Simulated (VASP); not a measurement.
Write the native input for VASP 6.6.1 that does the following.

```
Task                   : single point
Functional             : LDA
Potentials or basis    : VASP PAW LDA potentials, release 64 (S, Ti_sv)
Cutoff                 : 400 eV
k mesh                 : 12 × 12 × 1
Occupations            : gaussian, width 0.08 eV
Spin                   : no spin polarisation
Dipole correction      : yes
Further INCAR settings : ALGO = Normal; EDIFF = 1e-06; NBANDS = 19; NELMDL = -8
```

The structure of TiS2 lies in POSCAR:

```
TiS2
1.0
    3.3190777493      0.0000000000      0.0000000000
   -1.6595388747      2.8744056480      0.0000000000
    0.0000000000      0.0000000000     29.5200000028
S Ti
2 1
Direct
    0.3333333333      0.6666666667      0.2376030872
    0.6666666667      0.3333333333      0.3335351242
    0.0000000000      0.0000000000      0.2855691057
```

One way to write it, as run:

INCAR

```
  ALGO = Normal
  DIPOL = 0.5 0.5 0.286
  EDIFF = 1E-6
  ENCUT = 400
  GGA_COMPAT = False
  IDIPOL = 3
  ISIF = 2
  ISMEAR = 0
  LASPH = True
  LCHARG = False
  LDIPOL = True
  LREAL = False
  LWAVE = False
  NBANDS = 19
  NELM = 120
  NELMDL = -8
  PREC = Accurate
  SIGMA = 0.08
```

KPOINTS

```
k-points
0
Gamma
  12 12 1
```

Potentials or basis: VASP PAW LDA potentials, release 64 (S, Ti_sv).

The run is started by

```sh
$ cat potpaw_LDA.64/S/POTCAR potpaw_LDA.64/Ti_sv/POTCAR > POTCAR
$ mpirun -np 1 vasp_std > vasp.out
```

It gave:

| Quantity | Value |
| --- | --- |
| Largest force | 0.025 eV/Å |
| Band gap on the k mesh | zero (bands 12 and 13 overlap by 0.27 eV) |

Wall time 100 s on 1 thread of Intel(R) Xeon(R) Platinum 8259CL CPU @ 2.50GHz (Skylake/Cascade Lake) (shared host), peak memory 0.28 GiB.
